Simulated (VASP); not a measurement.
The system is Li3ZrN2.

```
Li Zr N
1.0
     2.34571    1.35430    3.61016
    -2.34571    1.35430    3.61016
     0.00000   -2.70859    3.61016
Li Zr N
3 1 2
Direct
  0.96745 0.03255 0.50000
  0.50000 0.96745 0.03255
  0.03255 0.50000 0.96745
  0.50000 0.50000 0.50000
  0.24996 0.24996 0.24996
  0.75004 0.75004 0.75004
```

The cell was generated, and may not be a known phase.

- Program: VASP 6.6.1
- Task: relaxation of cell and atoms
- Functional: PBE
- Potentials or basis: VASP PAW PBE potentials, release 64 (Li_sv, Zr_sv, N)
- Cutoff: 750 eV
- k mesh: 3 × 3 × 3
- Occupations: gaussian, width 0.15 eV
- Spin: no spin polarisation

At the start: pressure 19.0 GPa; volume 11.47 Å³/atom.

Where does the relaxation end?

Over 12 steps the energy falls by 1083.6 meV/atom and the volume is 14.39 Å³/atom (+25.5 %); space group R32 (No. 155, to 0.1 Å) before, R-3m (No. 166, to 0.1 Å).

Step by step:
```csv
step,energy change (eV),largest force (eV/Å),pressure (GPa),volume (Å³)
1,0.0000,3.4200,19.00,68.81
2,-4.2186,1.6775,-3.55,82.29
3,-5.7607,0.5165,-5.09,94.02
4,-5.7938,1.1847,-4.05,95.84
5,-5.7921,0.9826,-4.39,95.33
6,-6.0396,2.8551,3.11,89.70
7,-6.0489,2.5263,1.84,90.49
8,-6.2742,1.7211,1.35,89.19
9,-6.4918,0.2965,1.04,86.29
10,-6.4979,0.0585,1.04,85.74
11,-6.4979,0.0173,1.04,85.64
12,-6.5015,0.0449,0.47,86.35
```

Final structure:
```yaml
crystal:
  lattice:
    - [3.01912, 1.74309, 2.73469]
    - [-3.01912, 1.74309, 2.73469]
    - [0.00000, -3.48618, 2.73469]
  atoms:
    - { symbol: Li, position: [0.99974, 0.00026, 0.50000] }
    - { symbol: Li, position: [0.50000, 0.99974, 0.00026] }
    - { symbol: Li, position: [0.00026, 0.50000, 0.99974] }
    - { symbol: Zr, position: [0.50000, 0.50000, 0.50000] }
    - { symbol: N, position: [0.25037, 0.25037, 0.25037] }
    - { symbol: N, position: [0.74963, 0.74963, 0.74963] }
```

Caveat: the k points lie up to 0.47 Å⁻¹ apart in the final cell, too coarse for converged energies and pressures of a metal; the volume moved by over 15 % at a fixed basis, so the end points are rough; the relaxation stopped at a loose force limit of 0.08 eV/Å, so its end isn't a converged minimum.

Cost: the PBE cell relaxation behind this (6 atoms in its input) took 3.1 min on one MPI rank of Intel Xeon (Emerald Rapids). Command: `mpirun -np 1 vasp_std > vasp.out`. The host was shared with other jobs, which can slow a run.
